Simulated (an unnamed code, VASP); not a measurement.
# Two plane-wave programs on TiO2

File POSCAR:

```
TiO2
1.0
    0.0000000000      2.3968272579      2.3968272579
    2.3968272579      0.0000000000      2.3968272579
    2.3968272579      2.3968272579      0.0000000000
Ti O
1 2
Direct
    0.0000000000      0.0000000000      0.0000000000
    0.2500000000      0.2500000000      0.2500000000
    0.7500000000      0.7500000000      0.7500000000
```

File INCAR.step1:

```
PREC = Accurate ; ENCUT = 1480
ISMEAR = 1 ; SIGMA = 0.001
LREAL = F ; LASPH = T
NELM = 120 ; NBANDS = 19
GGA = PE ; ALGO = Normal
EDIFF = 1E-5 ; LWAVE = T
LCHARG = F ; GGA_COMPAT = F
```

The input INCAR.step2:

```
PREC = Accurate ; ENCUT = 1480
EDIFF = 1E-6 ; ISMEAR = 1
SIGMA = 0.001 ; LREAL = F
LASPH = T ; NELM = 120
ALGO = Normal ; ISIF = 2
LWAVE = F ; LCHARG = F
METAGGA = R2SCAN ; LMIXTAU = T
NBANDS = 19 ; ISTART = 1
GGA_COMPAT = F
```

KPOINTS

```
Automatic mesh
0
Gamma
  6 6 6
```

Input for the unnamed code:

```yaml
crystal:
  lattice:
    - [0.0, 2.3968272579, 2.3968272579]
    - [2.3968272579, 0.0, 2.3968272579]
    - [2.3968272579, 2.3968272579, 0.0]
  atoms:
    - { symbol: Ti, position: [0.0, 0.0, 0.0] }
    - { symbol: O, position: [0.25, 0.25, 0.25] }
    - { symbol: O, position: [0.75, 0.75, 0.75] }
kpoints:
  mp_grid: { grid: [6, 6, 6] }
hamiltonian:
  xc: r2scan
scf:
  occupations: { method: methfessel_paxton, width: 0.001 }
  n_extra_bands: 4
output:
  forces: true
  stress: true
  eigenvalues: true
```

Alike in both runs: task single point; functional r2SCAN; k mesh 6 × 6 × 6; occupations methfessel-paxton of order 1, width 0.001 eV; no spin polarisation.

|  | VASP | unnamed code |
| --- | --- | --- |
| version | VASP 6.6.1 | unnamed code |
| potentials or method | VASP PAW PBE potentials, release 64 (Ti_sv, O_h) | plane waves |
| plane-wave cutoff (eV) | 1480 | 500 |
| valence electrons in the cell | 24 | 24 |

The unnamed code gave:

* gap on the k mesh at the Fermi level (eV): 1.51
* pressure (GPa): 0.0

Which values does VASP return?

gap on the k mesh at the Fermi level (eV): 1.55; pressure (GPa): 1.4.

VASP's potentials were made for PBE, not for r2SCAN.

How long it took:

|  | unnamed code | VASP |
| --- | --- | --- |
| wall time | 1.4 s | not given |
| run on | 4 threads | 1 core |
| processor | Arm Neoverse N1 | Intel Xeon Platinum 8488C (Sapphire Rapids) |
| launch command | `dft run input.yaml --threads 4 --pin off --max-ram 3686MiB --backend cpu --events-out ev --progress --plain --runs-dir out` | `mpirun -np 1 vasp_std > vasp.out` |

Each time is that of a single run on a host shared with other jobs, which can slow it. A run may also have computed things that aren't shown. The unnamed code was a development build.
